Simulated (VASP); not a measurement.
Wanted: the native input for a VASP 6.6.1 run.

* Task: single point
* Functional: PBE
* Dispersion: D3(BJ)
* Potentials or basis: VASP PAW PBE potentials, release 64 (O, S)
* Cutoff: 520 eV
* k mesh: 3 × 3 × 1
* Occupations: gaussian, width 0.1 eV
* Spin: no spin polarisation
* Dipole correction: yes
* Further INCAR settings: ALGO = Normal; EDIFF = 1e-06; NBANDS = 27

The structure of O4S2 lies in POSCAR:

```
SO2
1.0
    6.6085416879      0.0000000000      0.0000000000
    0.0000000000      6.6085416879      0.0000000000
    0.0000000000      0.0000000000     24.9616446412
O S
4 2
Direct
    0.4998153671      0.4409801159      0.5967023000
    0.4999465036      0.0581773047      0.5966460282
    0.9996969393      0.9408404229      0.5966987163
    0.9998096485      0.5580622400      0.5966246382
    0.4993468054      0.2494643400      0.6300969148
    0.9999742040      0.7493091561      0.6300897208
```

The input as run:

INCAR

```
ALGO = Normal ; DIPOL = 0.5 0.5 0.608
EDIFF = 1E-6 ; ENCUT = 520
GGA = PE ; IDIPOL = 3
ISIF = 2 ; ISMEAR = 0
IVDW = 12 ; LASPH = True
LCHARG = False ; LDIPOL = True
LREAL = False ; LWAVE = False
NBANDS = 27 ; NELM = 80
PREC = Accurate ; SIGMA = 0.1
```

KPOINTS

```
k-points
0
Gamma
  3 3 1
```

Potentials or basis: VASP PAW PBE potentials, release 64 (O, S).

Command:

```sh
$ cat potpaw_PBE.64/O/POTCAR potpaw_PBE.64/S/POTCAR > POTCAR
$ mpirun -np 1 vasp_std > vasp.out
```

Results of the run:

* Largest force: 4.389 eV/Å
* Gap between the frontier levels: 3.02 eV
* Dispersion energy per atom: -0.033 eV

Run time: 5.5 min on 1 thread of Intel(R) Xeon(R) Platinum 8259CL CPU @ 2.50GHz (Skylake/Cascade Lake) (shared host), peak memory 0.93 GiB.
